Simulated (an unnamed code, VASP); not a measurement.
# AlNi2 in VASP and in the unnamed code

POSCAR

```
AlNi2
1.0
    3.8833997290      0.0035951518      0.0418942255
   -1.9385863717      3.3884637583     -0.0471705976
    0.0517010489     -0.0373684394      4.8005580549
Al Ni
2 4
Direct
    0.2941537104      0.6632884256      0.2007235568
    0.6449110229      0.3381219655      0.7998074840
    0.3446027989      0.6667203775      0.6613333698
    0.6806524236      0.3508336496      0.3190820269
    0.0036351624      0.0115259456      0.5067817283
   -0.0113019179     -0.0137502413      0.0178130097
```

The input INCAR.step1:

```
SYSTEM = AlNi2
PREC     = Accurate       ! precision mode
ENCUT    = 520            ! plane-wave cutoff, eV
ISMEAR   = 0              ! smearing method
SIGMA    = 0.1            ! smearing width, eV
LREAL    = .FALSE.        ! projectors in reciprocal space
LASPH    = .TRUE.         ! aspherical terms in the spheres
NELM     = 100            ! most SCF steps
NBANDS   = 32             ! bands
GGA      = PE             ! functional
ALGO     = Normal         ! electronic algorithm
EDIFF    = 1E-4           ! SCF threshold, eV
LWAVE    = .TRUE.         ! write WAVECAR
LCHARG   = .FALSE.        ! write CHGCAR
```

INCAR.step2

```
SYSTEM = AlNi2
PREC     = Accurate       ! precision mode
ENCUT    = 520            ! plane-wave cutoff, eV
EDIFF    = 1E-7           ! SCF threshold, eV
ISMEAR   = 0              ! smearing method
SIGMA    = 0.1            ! smearing width, eV
LREAL    = .FALSE.        ! projectors in reciprocal space
LASPH    = .TRUE.         ! aspherical terms in the spheres
NELM     = 100            ! most SCF steps
ALGO     = Normal         ! electronic algorithm
ISIF     = 2              ! what is computed and relaxed
LWAVE    = .FALSE.        ! write WAVECAR
LCHARG   = .TRUE.         ! write CHGCAR
METAGGA  = R2SCAN         ! meta-GGA
LMIXTAU  = .TRUE.       
LELF     = .TRUE.         ! ELF
LVHAR    = .TRUE.       
NBANDS   = 32             ! bands
ISTART   = 1
```

KPOINTS

```
Automatic mesh
0
G
  4 4 4
  0 0 0
```

Input for the unnamed code:

```yaml
crystal:
  lattice:
    - [3.883399729, 0.0035951518, 0.0418942255]
    - [-1.9385863717, 3.3884637583, -0.0471705976]
    - [0.0517010489, -0.0373684394, 4.8005580549]
  atoms:
    - { symbol: Al, position: [0.2941537104, 0.6632884256, 0.2007235568] }
    - { symbol: Al, position: [0.6449110229, 0.3381219655, 0.799807484] }
    - { symbol: Ni, position: [0.3446027989, 0.6667203775, 0.6613333698] }
    - { symbol: Ni, position: [0.6806524236, 0.3508336496, 0.3190820269] }
    - { symbol: Ni, position: [0.0036351624, 0.0115259456, 0.5067817283] }
    - { symbol: Ni, position: [-0.0113019179, -0.0137502413, 0.0178130097] }
basis:
  ecutwfc: 500
kpoints:
  mp_grid: { grid: [4, 4, 4] }
hamiltonian:
  xc: r2scan
scf:
  occupations: { method: gaussian, width: 0.1 }
output:
  forces: true
  stress: true
  eigenvalues: true
```

Change from the starting cell: kmesh displaced: [4, 4, 4] Gamma-centred.

Alike in both runs: task single point; functional r2SCAN; k mesh 4 × 4 × 4; occupations gaussian, width 0.1 eV; no spin polarisation.

|  | VASP | unnamed code |
| --- | --- | --- |
| version | VASP 6.6.1 | unnamed code |
| potentials or method | VASP PAW PBE potentials, release 64 (Al, Ni), cutoff 520 eV | scalar-relativistic, plane waves, PAW |
| valence electrons in the cell | 46 | 78 |

|  | VASP | unnamed code | unnamed code less VASP |
| --- | --- | --- | --- |
| gap on the k mesh at the Fermi level (eV) | none | none | - |
| pressure (GPa) | 17.4 | 17.4 | +0.05 |
| traceless stress, the component that is largest in VASP (GPa) | 2.49 | 2.50 | +0.008 |
| rms of the force components (eV/Å) | 0.990 | 0.984 | -0.0059 |

VASP's potentials were made for PBE, not for r2SCAN. Atom by atom the forces differ by 0.007 eV/Å (rms over components). A gap of «none» marks a metal or a gap that the smearing closes. VASP's potentials hold 46 valence electrons a cell and the unnamed code's 78, so a difference there can come from the potentials and not from the codes.

The k mesh is coarse, so the values compare programs but aren't converged.

Cost of the runs:

- unnamed code: 28 s of wall time on 1 thread of an Intel Xeon Platinum 8259CL (Skylake/Cascade Lake), started by `dft run input.yaml --threads 1 --pin off --max-ram 2560MiB --backend cpu --events-out ev --progress --plain --runs-dir out`.

Each run was timed once on a shared host, so it is rough. A time includes anything else that the run computed. The unnamed code was a development build.
